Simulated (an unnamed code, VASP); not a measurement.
## Two plane-wave programs on SnSe

The input POSCAR:

```
SnSe
1.0
    0.0000000000      3.0100000000      3.0100000000
    3.0100000000      0.0000000000      3.0100000000
    3.0100000000      3.0100000000      0.0000000000
Sn Se
1 1
Direct
    0.0000000000      0.0000000000      0.0000000000
    0.5000000000      0.5000000000      0.5000000000
```

Contents of INCAR.step1:

```
PREC = Accurate
ENCUT = 520
EDIFF = 1E-5
ISMEAR = -1
SIGMA = 0.05
LREAL = False
LASPH = True
NELM = 60
ALGO = Normal
ISIF = 2
LWAVE = True
LCHARG = False
NBANDS = 17
GGA = PE
```

File INCAR.step2:

```
PREC = Accurate
ENCUT = 520
EDIFF = 1E-7
ISMEAR = -1
SIGMA = 0.05
LREAL = False
LASPH = True
NELM = 60
ALGO = Normal
ISIF = 2
LWAVE = False
LCHARG = False
GGA = PE
LHFCALC = True
AEXX = 0.25
PRECFOCK = Normal
NBANDS = 17
ISTART = 1
```

The input KPOINTS:

```
Automatic mesh
0
Gamma
  6 6 6
```

File input:

```
crystal:
  lattice:
    - [0.0, 3.01, 3.01]
    - [3.01, 0.0, 3.01]
    - [3.01, 3.01, 0.0]
  atoms:
    - { symbol: Sn, position: [0.0, 0.0, 0.0] }
    - { symbol: Se, position: [0.5, 0.5, 0.5] }
hamiltonian:
  xc: pbe0
  pseudopotentials: { kind: paw }
kpoints:
  mp_grid: { grid: [6, 6, 6] }
  band_path:
    path:
      - [[0.0, 0.0, 0.0], [0.5, 0.0, 0.5], [0.5, 0.25, 0.75], [0.375, 0.375, 0.75], [0.0, 0.0, 0.0], [0.5, 0.5, 0.5], [0.625, 0.25, 0.625], [0.5, 0.25, 0.75], [0.5, 0.5, 0.5], [0.375, 0.375, 0.75]]
      - [[0.625, 0.25, 0.625], [0.5, 0.0, 0.5]]
    npoints: 4
scf:
  occupations: { method: fermi_dirac, width: 0.05 }
  n_extra_bands: 6
output:
  forces: true
  stress: true
  eigenvalues: true
  fatbands: false
  write_density: true
  write_potential: true
  elf: true
  volumetric_format: npy
```

Alike in both runs: functional PBE0; k mesh 6 × 6 × 6; occupations fermi-dirac, width 0.05 eV; no spin polarisation.

|  | VASP | unnamed code |
| --- | --- | --- |
| version | VASP 6.6.1 | unnamed code |
| potentials or method | VASP PAW PBE potentials, release 64 (Sn_d, Se) | unnamed-code PAW |
| plane-wave cutoff (eV) | 520 | 420 |
| valence electrons in the cell | 20 | 30 |
| task | single point | band structure |

```csv
,VASP,unnamed code,unnamed code less VASP
gap on the k mesh at the Fermi level (eV),0.72,0.63,-0.092
least direct gap on the mesh (eV),0.72,0.63,-0.092
pressure (GPa),-0.6,-0.5,+0.13
```

With one functional, cell and mesh, what is left measures potentials, basis and numerics. VASP's potentials hold 20 valence electrons a cell and the unnamed code's 30, so a difference there can come from the potentials and not from the codes.

Run times:

- unnamed code: 66 s of wall time on 1 NVIDIA H100 GPU, with 2 threads of an AMD EPYC 7R13 (Zen 3).

Each time is that of a single run on a host shared with other jobs, which can slow it. A time includes anything else that the run computed. The unnamed code was a development build. These times show the scale of the cost.
